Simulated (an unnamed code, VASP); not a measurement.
ScPd in VASP and in the unnamed code

File INCAR:

```
PREC     = Accurate       # precision mode
ENCUT    = 520            # plane-wave cutoff, eV
EDIFF    = 1E-8           # SCF threshold, eV
ISMEAR   = -1             # smearing method
SIGMA    = 0.05           # smearing width, eV
LREAL    = F              # projectors in reciprocal space
LASPH    = T              # aspherical terms in the spheres
NELM     = 100            # most SCF steps
ALGO     = Normal         # electronic algorithm
ISIF     = 2              # what is computed and relaxed
LWAVE    = F              # write WAVECAR
LCHARG   = F              # write CHGCAR
GGA      = CA             # functional
LEFG     = T            
NBANDS   = 18             # bands
```

KPOINTS

```
Automatic mesh
0
Gamma
  9 9 9
```

The input POSCAR:

```
ScPd
1.0
    3.2830000000      0.0000000000      0.0000000000
    0.0000000000      3.2830000000      0.0000000000
    0.0000000000      0.0000000000      3.2830000000
Sc Pd
1 1
Direct
    0.3950000000      0.3950000000      0.3950000000
    0.1050000000      0.1050000000      0.1050000000
```

Input for the unnamed code:

```yaml
crystal:
  lattice:
    - [3.283, 0.0, 0.0]
    - [0.0, 3.283, 0.0]
    - [0.0, 0.0, 3.283]
  atoms:
    - { symbol: Sc, position: [0.395, 0.395, 0.395] }
    - { symbol: Pd, position: [0.105, 0.105, 0.105] }
kpoints:
  mp_grid: { grid: [9, 9, 9] }
scf:
  occupations: { method: fermi_dirac, width: 0.05 }
hamiltonian:
  xc: lda
  pseudopotentials: { kind: paw }
output:
  forces: true
  stress: true
  eigenvalues: true
  efg: { contact_densities: true }
  populations: true
```

Change from the starting cell: shortest bond scaled by 0.58, PAW files.

Alike in both runs: task electric field gradients; functional LDA; k mesh 9 × 9 × 9; occupations fermi-dirac, width 0.05 eV; no spin polarisation.

|  | VASP | unnamed code |
| --- | --- | --- |
| version | VASP 6.6.1 | unnamed code |
| potentials or method | VASP PAW LDA potentials, release 64 (Sc_sv, Pd) | PAW with the unnamed code's default frozen-core files, scalar-relativistic |
| plane-wave cutoff (eV) | 520 | 420 |
| valence electrons in the cell | 21 | 29 |

|  | VASP | unnamed code | unnamed code less VASP |
| --- | --- | --- | --- |
| pressure (GPa) | 78.6 | 80.9 | +2.29 |
| traceless stress, the component that is largest in VASP (GPa) | 62.50 | 63.29 | +0.794 |
| rms of the force components (eV/Å) | 16.482 | 16.720 | +0.2384 |
| size of Vzz on the site where it differs most (V/Å²) | 157.8 | 134.9 | -22.90 |

LDA's correlation is that of Perdew and Zunger in VASP and of Perdew and Wang (1992) in the unnamed code. Atom by atom the forces differ by 0.238 eV/Å (rms over components). Both programs put the cell under a high pressure, so it lies far from rest at this level. One of these differences is far larger than is usual between the two programs; its cause wasn't traced. VASP's potentials hold 21 valence electrons a cell and the unnamed code's 29, so a difference there can come from the potentials and not from the codes.

Noted on VASP's run: the cell as given lies far from equilibrium.

Time and hardware:

|  | VASP | unnamed code |
| --- | --- | --- |
| wall time | not given | 5.4 s |
| run on | 1 core | 1 thread |
| processor | Intel Xeon Platinum 8259CL (Skylake/Cascade Lake) | Intel Xeon Platinum 8488C (Sapphire Rapids) |
| launch command | `mpirun -np 1 vasp_std > vasp.out` | `dft run input.yaml --threads 1 --pin off --max-ram 2048MiB --backend cpu --events-out ev --progress --plain --runs-dir out` |

Each time is that of a single run on a host shared with other jobs, which can slow it. A time includes anything else that the run computed. The unnamed code was a development build. These times show the scale of the cost.
